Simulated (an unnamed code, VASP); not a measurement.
# Te5Mo: VASP beside the unnamed code

The input INCAR:

```
SYSTEM = Te5Mo
PREC = Accurate ; ENCUT = 520
EDIFF = 1E-7 ; ISMEAR = 0
SIGMA = 0.1 ; LREAL = .False.
LASPH = .True. ; NELM = 150
ALGO = Fast ; ISIF = 2
LWAVE = .False. ; LCHARG = .False.
ISPIN = 2 ; MAGMOM = 0 0 0 0 0 1
LORBIT = 11 ; LMAXMIX = 4
GGA = PE ; NBANDS = 35
```

The input KPOINTS:

```
Automatic mesh
0
Gamma
  2 2 6
  0 0 0
```

The input POSCAR:

```
Te5Mo
1.0
    7.5648284377      0.0000000000      0.0000000000
    0.0000000000      7.5648284377      0.0000000000
    0.0000000000      0.0000000000      3.4371205273
Te Mo
5 1
Direct
    0.2944079213      0.0000000000      0.5000000000
    0.7055920787      0.0000000000      0.5000000000
    0.0000000000      0.2944079213      0.5000000000
    0.0000000000      0.7055920787      0.5000000000
    0.5000000000      0.5000000000      0.5000000000
    0.0000000000      0.0000000000      0.0000000000
```

Input for the unnamed code:

```yaml
crystal:
  lattice:
    - [7.5648282488, 0.0, 0.0]
    - [0.0, 7.5648282488, 0.0]
    - [0.0, 0.0, 3.4371207317]
  atoms:
    - { symbol: Te, position: [0.2944079174, 0.0, 0.5] }
    - { symbol: Te, position: [0.7055920826, 0.0, 0.5] }
    - { symbol: Te, position: [0.0, 0.2944079174, 0.5] }
    - { symbol: Te, position: [0.0, 0.7055920826, 0.5] }
    - { symbol: Te, position: [0.5, 0.5, 0.5] }
    - { symbol: Mo, position: [0.0, 0.0, 0.0], spin: 1.0 }
basis:
  ecutwfc: 420
kpoints:
  mp_grid: { grid: [2, 2, 6] }
hamiltonian:
  xc: pbe
scf:
  occupations: { method: gaussian, width: 0.1 }
  lower_state_search: "off"
output:
  forces: true
  stress: true
  eigenvalues: true
  populations: true
magnetization:
  spin_polarized: true
```

Alike in both runs: task single point; functional PBE; k mesh 2 × 2 × 6; occupations gaussian, width 0.1 eV; collinear spin.

|  | VASP | unnamed code |
| --- | --- | --- |
| version | VASP 6.6.1 | unnamed code |
| potentials or method | VASP PAW PBE potentials, release 64 (Te, Mo_sv) | scalar-relativistic, plane waves, PAW |
| plane-wave cutoff (eV) | 520 | 420 |
| valence electrons in the cell | 44 | 94 |

The unnamed code gave:

* gap on the k mesh at the Fermi level (eV): none
* pressure (GPa): 0.1
* traceless stress, the component that is largest in VASP (GPa): -0.16
* rms of the force components (eV/Å): 0.004
* net moment per atom (μB): 0.00

Which values does VASP return?

gap on the k mesh at the Fermi level (eV): none; pressure (GPa): 0.1; traceless stress, the component that is largest in VASP (GPa): -0.16; rms of the force components (eV/Å): 0.008; net moment per atom (μB): 0.00.

Atom by atom the forces differ by 0.004 eV/Å (rms over components). A gap of «none» marks a metal or a gap that the smearing closes. VASP's potentials hold 44 valence electrons a cell and the unnamed code's 94, so a difference there can come from the potentials and not from the codes. The unnamed code's warnings: seeded moment not kept.

The k mesh is coarse, so the values compare programs but aren't converged. Spin-orbit coupling is off throughout.

How long it took:

- unnamed code: 59 s of wall time on 1 thread of an Arm Neoverse V1, started by `dft run input.yaml --threads 1 --pin off --max-ram 2560MiB --backend cpu --events-out ev --progress --plain --runs-dir out`.

Each run was timed once on a shared host, so it is rough. A time includes anything else that the run computed. The unnamed code was a development build.
